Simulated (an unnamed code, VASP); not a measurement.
## Co: VASP beside the unnamed code

File INCAR:

```
SYSTEM = Co
PREC = Accurate
ENCUT = 690
EDIFF = 1E-7
ISMEAR = -1
SIGMA = 0.1
LREAL = .False.
LASPH = .True.
NELM = 120
ALGO = Normal
ISIF = 3
LWAVE = .False.
LCHARG = .False.
GGA = PE
IBRION = 2
NSW = 80
EDIFFG = -0.01
GGA_COMPAT = .False.
NELMIN = 4
```

KPOINTS

```
Automatic mesh
0
Gamma
  14 14 4
  0 0 0
```

Contents of POSCAR:

```
Co
1.0
    2.5018845205      0.0000000000      0.0000000000
   -1.2509422603      2.1666955521      0.0000000000
    0.0000000000      0.0000000000      8.1711548441
Co
4
Direct
    0.0000000000      0.0000000000      0.0000000000
    0.0000000000      0.0000000000      0.5000000000
    0.3333333333      0.6666666667      0.2500000000
    0.6666666667      0.3333333333      0.7500000000
```

Input for the unnamed code:

```yaml
crystal:
  lattice:
    - [2.5018845205, 0.0, 0.0]
    - [-1.2509422603, 2.1666955521, 0.0]
    - [0.0, 0.0, 8.1711548441]
  atoms:
    - { symbol: Co, position: [0.0, 0.0, 0.0] }
    - { symbol: Co, position: [0.0, 0.0, 0.5] }
    - { symbol: Co, position: [0.3333333333, 0.6666666667, 0.25] }
    - { symbol: Co, position: [0.6666666667, 0.3333333333, 0.75] }
hamiltonian:
  xc: pbe
  pseudopotentials:
    kind: paw
    paw:
      Co: "pseudopotentials/Co.paw"
basis:
  ecutwfc: 420
  fft_grid_basis: typed
kpoints:
  mp_grid: { grid: [14, 14, 4], shift: [0, 0, 0] }
magnetization:
  spin_polarized: false
scf:
  occupations: { method: fermi_dirac, width: 0.1 }
relax:
  max_steps: 60
  f_tol: 0.01
  cell: {}
```

Alike in both runs: task relaxation of cell and atoms; functional PBE; k mesh 14 × 14 × 4; occupations fermi-dirac, width 0.1 eV; no spin polarisation.

|  | VASP | unnamed code |
| --- | --- | --- |
| version | VASP 6.6.1 | unnamed code |
| potentials or method | VASP PAW PBE potentials, release 64 (Co_sv) | plane waves (420 eV) with PAW, scalar-relativistic |
| plane-wave cutoff (eV) | 690 | 420 |
| valence electrons in the cell | 68 | 68 |

|  | VASP | unnamed code | unnamed code less VASP |
| --- | --- | --- | --- |
| relaxed volume (Å³/atom) | 10.32 | 10.35 | +0.034 |
| relaxed length of the cell vector where the two differ most in proportion (Å) | 7.962 | 7.972 | +0.0096 |

Cost of the runs:

|  | VASP | unnamed code |
| --- | --- | --- |
| wall time | not given | 49 s |
| run on | 1 core | 1 thread |
| processor | AMD EPYC 9R45 (Zen 5) | Intel Xeon Platinum 8259CL (Skylake/Cascade Lake) |
| launch command | `mpirun -np 1 vasp_std > vasp.out` | `dft run input.yaml --threads 1 --pin off --max-ram 3584MiB --backend cpu --events-out ev --progress --plain --runs-dir out` |

Each run was timed once on a shared host, so it is rough. The unnamed code's time covers its whole relaxation, of 6 steps. The unnamed code was a development build.
